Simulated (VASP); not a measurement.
# Se (P3_121) in VASP: notebook

Runs on Se. Level: PBEsol. Tasks: electric field gradients.

Program: VASP 6.6.1. These are calculated values, not measurements. Logs are shortened: lines on timing, memory, paths and dates and some standing lists are left out, and cuts for length are marked.

### Step 1. The cell of the first run

The structure is trigonal, space group P3_121 (No. 152). Conventional cell: a = 4.366 Å, b = 4.366 Å, c = 5.053 Å, α = 90.00°, β = 90.00°, γ = 120.00°. Se (site symmetry 2) has 2 Se at 2.40 Å within 3.2 Å.

### Step 2. Electric field gradients, PBEsol (zz strain of +2 %)

Contents of INCAR:

```
SYSTEM = Se
PREC = Accurate
ENCUT = 400
EDIFF = 1E-8
ISMEAR = -1
SIGMA = 0.03
LREAL = .False.
LASPH = .True.
NELM = 120
ALGO = Normal
ISIF = 2
LWAVE = .False.
LCHARG = .False.
GGA = PS
LEFG = .True.
NBANDS = 16
GGA_COMPAT = .False.
```

Contents of KPOINTS:

```
Automatic mesh
0
Gamma
  6 6 5
  0 0 0
```

Contents of POSCAR:

```
Se
1.0
    4.3661999489      0.0000000000      0.0000000000
   -2.1830999745      3.7812400738      0.0000000000
    0.0000000000      0.0000000000      5.0526720000
Se
3
Direct
    0.2254000000      0.0000000000      0.3333333333
    0.0000000000      0.2254000000      0.6666666667
    0.7746000000      0.7746000000      0.0000000000
```

Potentials or basis: VASP PAW PBE potentials, release 64 (Se).

On the command line:

```console
> cat potpaw_PBE.64/Se/POTCAR > POTCAR
> mpirun -np 1 vasp_std > vasp.out
```

OUTCAR:

```text
SYSTEM = Se
   PREC = Accurate
   ENCUT = 400
   EDIFF = 1E-8
   ISMEAR = -1
   LREAL = .False.
   LASPH = .True.
   NELM = 120
   ISIF = 2
   GGA = PS

 ion  position               nearest neighbor table
   1  0.225  0.000  0.333-   3 2.40   2 2.40
   2  0.000  0.225  0.667-   3 2.40   1 2.40
   3  0.775  0.775  0.000-   1 2.40   2 2.40

  LATTYP: Found a hexagonal cell.
 ALAT       =     4.3661999489
 C/A-ratio  =     1.1572241444

  Lattice vectors:

 A1 = (   4.3661999489,   0.0000000000,   0.0000000000)
 A2 = (  -2.1830999745,   3.7812400738,   0.0000000000)
 A3 = (   0.0000000000,   0.0000000000,   5.0526720000)

Analysis of symmetry for initial positions (statically):
=====================================================================
 Subroutine PRICEL returns:
 Original cell was already a primitive cell.

 Routine SETGRP: Setting up the symmetry group for a
 hexagonal supercell.

 Subroutine GETGRP returns: Found  6 space group operations
 (whereof  2 operations were pure point group operations)
 out of a pool of 24 trial point group operations.

The static configuration has the point symmetry C_2 .
 The point group associated with its full space group is D_3 .

Analysis of symmetry for dynamics (positions and initial velocities):
=====================================================================
 Subroutine PRICEL returns:
 Original cell was already a primitive cell.

 Routine SETGRP: Setting up the symmetry group for a
 hexagonal supercell.

 Subroutine GETGRP returns: Found  6 space group operations
 (whereof  2 operations were pure point group operations)
 out of a pool of 24 trial point group operations.

The dynamic configuration has the point symmetry C_2 .
 The point group associated with its full space group is D_3 .

 Subroutine INISYM returns: Found  6 space group operations
 (whereof  2 operations are pure point group operations),
 and found     1 'primitive' translations

----------------------------------------------------------------------------------------

                                     Primitive cell

  volume of cell :      83.4178

  direct lattice vectors                    reciprocal lattice vectors
     4.366199949  0.000000000  0.000000000     0.229032113  0.132231752  0.000000000
    -2.183099975  3.781240074  0.000000000     0.000000000  0.264463504  0.000000000
     0.000000000  0.000000000  5.052672000     0.000000000  0.000000000  0.197915083

  length of vectors
     4.366199949  4.366199949  5.052672000     0.264463504  0.264463504  0.197915083

  position of ions in fractional coordinates (direct lattice)
     0.225400000  0.000000000  0.333333333
     0.000000000  0.225400000  0.666666667
     0.774600000  0.774600000  0.000000000

  ion indices of the primitive-cell ions
   primitive index   ion index
                 1           1
                 2           2
                 3           3

----------------------------------------------------------------------------------------

 KPOINTS: Automatic mesh

Automatic generation of k-mesh.
 Grid dimensions read from file:
 generate k-points for:    6    6    5

 Generating k-lattice:

  Cartesian coordinates                     Fractional coordinates (reciprocal lattice)
     0.038172019  0.022038625  0.000000000     0.166666667  0.000000000  0.000000000
     0.000000000  0.044077251  0.000000000     0.000000000  0.166666667  0.000000000
     0.000000000  0.000000000  0.039583017     0.000000000  0.000000000  0.200000000

  Length of vectors
     0.044077251  0.044077251  0.039583017

  Shift w.r.t. Gamma in fractional coordinates (k-lattice)
     0.000000000  0.000000000  0.000000000

 Subroutine IBZKPT returns following result:
 ===========================================

 Found     27 irreducible k-points:

 Following reciprocal coordinates:
            Coordinates               Weight
  0.000000  0.000000  0.000000      1.000000
  0.166667  0.000000  0.000000      6.000000
  0.333333  0.000000  0.000000      6.000000
  0.500000  0.000000  0.000000      3.000000
  0.166667  0.166667  0.000000      6.000000
  0.333333  0.166667  0.000000     12.000000
[... 16 lines left out ...]
  0.500000  0.000000  0.400000      6.000000
  0.166667  0.166667  0.400000     12.000000
 [... further k-points ...]
   k-points           NKPTS =     27   k-points in BZ     NKDIM =     27   number of bands    NBANDS=     16
   number of dos      NEDOS =    301   number of ions     NIONS =      3
   total plane-waves  NPLWV =  28224
   dimension x,y,z NGX =    28 NGY =   28 NGZ =   36
   dimension x,y,z NGXF=    56 NGYF=   56 NGZF=   72
   ions per type =               3
   NGX,Y,Z   is equivalent  to a cutoff of  10.66, 10.66, 11.84 a.u.
   NGXF,Y,Z  is equivalent  to a cutoff of  21.32, 21.32, 23.69 a.u.
 SYSTEM =  Se
   PREC   = accura    normal or accurate (medium, high low for compatibility)
   ISTART =      0    job   : 0-new  1-cont  2-samecut
   ICHARG =      2    charge: 1-file 2-atom 10-const
   ISPIN  =      1    spin polarized calculation?
   LNONCOLLINEAR =      F non collinear calculations
   LSORBIT =      F    spin-orbit coupling
   LASPH  =      T    aspherical Exc in radial PAW
   ENCUT  =  400.0 eV  29.40 Ry    5.42 a.u.   7.12  7.12  8.24*2*pi/ulx,y,z
   NELM   =    120;   NELMIN=  2; NELMDL= -5     # of ELM steps
   EDIFF  = 0.1E-07   stopping-criterion for ELM
   LREAL  =      F    real-space projection
   EDIFFG = 0.1E-06   stopping-criterion for IOM
   NSW    =      0    number of steps for IOM
   IBRION =     -1    ionic relax: 0-MD 1-quasi-New 2-CG
   NFREE  =      0    steps in history (QN), initial steepest desc. (CG)
   ISIF   =      2    stress and relaxation
   ISYM   =      2    0-nonsym 1-usesym 2-fastsym
   POTIM  = 0.5000    time-step for ionic-motion
   TEBEG  =    0.0;   TEEND  =   0.0 temperature during run
   PSTRESS=    0.0 pullay stress
   NELECT =      18.0000    total number of electrons
   NUPDOWN=      -1.0000    fix difference up-down
   EMIN   =  10.00;   EMAX   =-10.00  energy-range for DOS
   EFERMI =   0.00;   METHOD = LEGACY
   ISMEAR =    -1;   SIGMA  =   0.03  broadening in eV -4-tet -1-fermi 0-gaus
   EFERMI_NEDOS =   21; number of points for ismear=-14 and -15
   IALGO  =     38    algorithm
   IMIX   =      4    mixing-type and parameters
     AMIX     =   0.40;   BMIX     =  1.00
     AMIX_MAG =   1.60;   BMIX_MAG =  1.00
  volume/ion in A,a.u.               =      27.81       187.64
  Fermi-wavevector in a.u.,A,eV,Ry     =   0.981927  1.855574 13.118482  0.964181
  Thomas-Fermi vector in A             =   2.112971
   LORBIT       =      0    0 simple, 1 ext, 2 COOP (PROOUT), +10 PAW based schemes
   GGA     = PS    functional components
   LHFCALC =     F    Hartree Fock is set to
   AEXX    =    0.0000 exact exchange contribution
   IVDW    =     0    specifies the selected vdW correction
   LEPSILON=     F    determine dielectric tensor
   LRPA    =     F    only Hartree local field effects (RPA)
 non-spin polarized calculation
  energy-cutoff  :      400.00
  volume of cell :       83.42
 maximum number of plane-waves:      1533
   NGX = 15   NGY = 15   NGZ = 17

 number of electron      17.9999998 magnetization

 Free energy of the ion-electron system (eV)
  ---------------------------------------------------
  ext. energy  EPLUGINS =         0.00000000
  ---------------------------------------------------
  free energy    TOTEN  =       -11.48595679 eV

  energy without entropy =      -11.48595679  energy(sigma->0) =      -11.48595679

 E-fermi :   2.8946     XC(G=0):  -8.9597

 val. band max:        2.2547109058   @ k =  -0.1667   0.5000   0.4000
 cond. band min:       3.5261603138   @ k =   0.3333   0.3333   0.4000
 fundamental gap:      1.2714494080
 Fermi energy:         2.8946479736

 k-point     1 :       0.0000    0.0000    0.0000
  band No.  band energies     occupation
      1     -13.3022      2.00000
      2      -9.3459      2.00000
      3      -9.3459      2.00000
      4      -1.3862      2.00000
      5      -1.3862      2.00000
      6      -1.2487      2.00000
[... 8 lines left out ...]
     15       8.7309      0.00000
     16      10.6885      0.00000
[... 420 lines left out ...]
  band No.  band energies     occupation
      1     -12.3437      2.00000
      2     -11.5447      2.00000
      3      -7.8828      2.00000
      4      -2.8727      2.00000
      5      -1.9766      2.00000
      6      -1.3841      2.00000
[... 8 lines left out ...]
     15      10.1451      0.00000
     16      10.5352      0.00000

 [... further k-points ...]

------------------------ aborting loop because EDIFF is reached ----------------------------------------

  FORCE on cell =-STRESS in cart. coord.  units (eV):
  Direction    XX          YY          ZZ          XY          YZ          ZX
  --------------------------------------------------------------------------------------
  -------------------------------------------------------------------------------------
  Total       -0.6329477     -0.6329477     -0.5839074      0.0000000      0.0000000      0.0000000
  in kB      -12.1568042    -12.1568042    -11.2149053      0.0000000      0.0000000      0.0000000
  external PRESSURE =     -11.8428379 kB  Pullay stress =       0.0000000 kB

 VOLUME and BASIS-vectors are now :
 -----------------------------------------------------------------------------
  energy-cutoff  :      400.00
  volume of cell :       83.42
      direct lattice vectors                 reciprocal lattice vectors
     4.366199949  0.000000000  0.000000000     0.229032113  0.132231752  0.000000000
    -2.183099975  3.781240074  0.000000000     0.000000000  0.264463504  0.000000000
     0.000000000  0.000000000  5.052672000     0.000000000  0.000000000  0.197915083

 POSITION                                       TOTAL-FORCE (eV/Angst)
 -----------------------------------------------------------------------------------
      0.98414      0.00000      1.68422         0.106357     -0.000000      0.000000
     -0.49207      0.85229      3.36845        -0.053178      0.092108      0.000000
      1.69103      2.92895      0.00000        -0.053178     -0.092108      0.000000
 -----------------------------------------------------------------------------------
    total drift:                               -0.000000     -0.000000     -0.000000

  FREE ENERGIE OF THE ION-ELECTRON SYSTEM (eV)
  ---------------------------------------------------
  free  energy   TOTEN  =       -11.4859567927 eV

  energy  without entropy=      -11.4859567926  energy(sigma->0) =      -11.48595679

 Electric field gradients (V/A^2)
---------------------------------------------------------------------
 ion       V_xx      V_yy      V_zz      V_xy      V_xz      V_yz
---------------------------------------------------------------------
   1     163.166  -341.591   178.425    -0.001     0.000   316.396
   2    -215.401    36.976   178.425  -218.566  -274.007  -158.198
   3    -215.401    36.976   178.425   218.565   274.007  -158.198
---------------------------------------------------------------------

 Electric field gradients after diagonalization (V/A^2)
 (convention: |V_zz| > |V_xx| > |V_yy|)
----------------------------------------------------------------------
 ion       V_xx      V_yy      V_zz     asymmetry (V_yy - V_xx)/ V_zz
----------------------------------------------------------------------
   1     327.942   163.166  -491.108       0.336
   2     327.942   163.166  -491.108       0.336
   3     327.942   163.165  -491.107       0.336
----------------------------------------------------------------------

           NMR quadrupolar parameters

 Cq : quadrupolar parameter    Cq=e*Q*V_zz/h
 eta: asymmetry parameters     (V_yy - V_xx)/ V_zz
 Q  : nuclear electric quadrupole moment in mb (millibarn)
----------------------------------------------------------------------
 ion       Cq(MHz)       eta       Q (mb)
----------------------------------------------------------------------
   1      -1.187       0.336       1.000
   2      -1.187       0.336       1.000
   3      -1.187       0.336       1.000
----------------------------------------------------------------------
```

It took 24 s on 1 thread of Intel Xeon (Emerald Rapids), shared host; peak memory 0.17 GiB.

What came out:

| Property | Result |
| --- | --- |
| Free energy | -11.4860 eV |
| Pressure | -1.2 GPa |
| Largest force | 0.106 eV/Å |
| Band gap on the k mesh | 1.27 eV (least direct gap 1.28 eV) |
| Largest electric field gradient by atom | Se -491.1 V/Å² |

Forces on the atoms (eV/Å):
```
Se   0.106  0.000  0.000
Se  -0.053  0.092  0.000
Se  -0.053 -0.092  0.000
```

Stress tensor (GPa, compression positive):
```
-1.22  0.00  0.00
 0.00 -1.22  0.00
 0.00  0.00 -1.12
```

Levels at points of the mesh, in eV from the valence-band top:
```
           k point  band 7  band 8  band 9  band 10  band 11  band 12
(0.00, 0.00, 0.00)   -1.83   -1.83   -0.26     1.86     1.86     2.28
(0.50, 0.00, 0.00)   -2.79   -1.62   -0.87     1.92     2.35     4.10
```

Electric field gradients, principal values (V/Å²):
```csv
atom,least,middle,greatest (by size)
1 Se,163.166,327.942,-491.108
2 Se,163.166,327.942,-491.108
3 Se,163.165,327.942,-491.107
```

Caveat: the cell differs from its parent crystal (zz strain of +2 %); without QUAD_EFG the Cq values of the log hold for a quadrupole moment of 1 mb, not for the nuclei; the PAW data sets were made with another functional, which shifts forces and pressure a little. A k mesh can miss the band edges.

(Part 1 of 2 ends here.)
